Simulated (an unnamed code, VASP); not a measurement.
# Two plane-wave programs on Mg3ZrN

The input INCAR:

```
SYSTEM = Mg3ZrN
PREC = Accurate
ENCUT = 600
EDIFF = 1E-6
ISMEAR = 0
SIGMA = 0.1
LREAL = .FALSE.
LASPH = .TRUE.
NELM = 60
ALGO = Normal
ISIF = 3
LWAVE = .FALSE.
LCHARG = .FALSE.
GGA = PE
IBRION = 2
NSW = 90
EDIFFG = -0.04
```

Contents of KPOINTS:

```
Automatic mesh
0
G
  6 6 4
  0 0 0
```

Contents of POSCAR:

```
Mg3ZrN
1.0
    3.3875744600      0.0000000000      0.0000000000
    0.0000000000      3.3875744600      0.0000000000
    0.0000000000      0.0000000000      6.7021282300
Mg Zr N
3 1 1
Direct
    0.0000000000      0.0000000000      0.0000000000
    0.5000000000      0.5000000000      0.2167410200
    0.5000000000      0.5000000000      0.7832589800
    0.5000000000      0.5000000000      0.5000000000
    0.0000000000      0.0000000000      0.5000000000
```

Input for the unnamed code:

```yaml
crystal:
  lattice:
    - [3.38757446, 0.0, 0.0]
    - [0.0, 3.38757446, 0.0]
    - [0.0, 0.0, 6.70212823]
  atoms:
    - { symbol: Mg, position: [0.0, 0.0, 0.0] }
    - { symbol: Mg, position: [0.5, 0.5, 0.21674102] }
    - { symbol: Mg, position: [0.5, 0.5, 0.78325898] }
    - { symbol: Zr, position: [0.5, 0.5, 0.5] }
    - { symbol: "N", position: [0.0, 0.0, 0.5] }
basis:
  ecutwfc: 420
kpoints:
  mp_grid: { grid: [6, 6, 4] }
hamiltonian:
  xc: pbe
scf:
  occupations: { method: gaussian, width: 0.1 }
  lower_state_search: "off"
output:
  forces: true
  stress: true
  eigenvalues: true
relax:
  adjacent_minimum: "off"
  f_tol: 0.04
  max_steps: 70
  cell: { stress_tol: 0.4 }
```

Alike in both runs: task relaxation of cell and atoms; functional PBE; k mesh 6 × 6 × 4; occupations gaussian, width 0.1 eV; no spin polarisation.

```csv
,VASP,unnamed code
version,VASP 6.6.1,unnamed code
potentials or method,"VASP PAW PBE potentials, release 64 (Mg, Zr_sv, N), cutoff 600 eV","scalar-relativistic, plane waves, PAW"
valence electrons in the cell,23,47
```

|  | VASP | unnamed code | unnamed code less VASP |
| --- | --- | --- | --- |
| gap on the k mesh at the Fermi level, each at its own relaxed structure (eV) | none | none | - |
| relaxed volume (Å³/atom) | 20.55 | 21.79 | +1.240 |
| relaxed cell length with the largest relative difference (Å) | 10.617 | 11.414 | +0.7975 |

A gap of «none» marks a metal or a gap that the smearing closes. One of these differences is far larger than is usual between the two programs; its cause wasn't traced. VASP's potentials hold 23 valence electrons a cell and the unnamed code's 47, so a difference there can come from the potentials and not from the codes.

Noted on VASP's run: the volume moved by over 15 %.

Time and hardware:

- unnamed code: 107 s of wall time on 1 thread of an Arm Neoverse V1, started by `dft run input.yaml --threads 1 --pin off --max-ram 2560MiB --backend cpu --events-out ev --progress --plain --runs-dir out`.

Each run was timed once on a host shared with other jobs, which can slow it. The unnamed code's time covers its whole relaxation, of 23 steps. The unnamed code was a development build. These times show the scale of the cost.
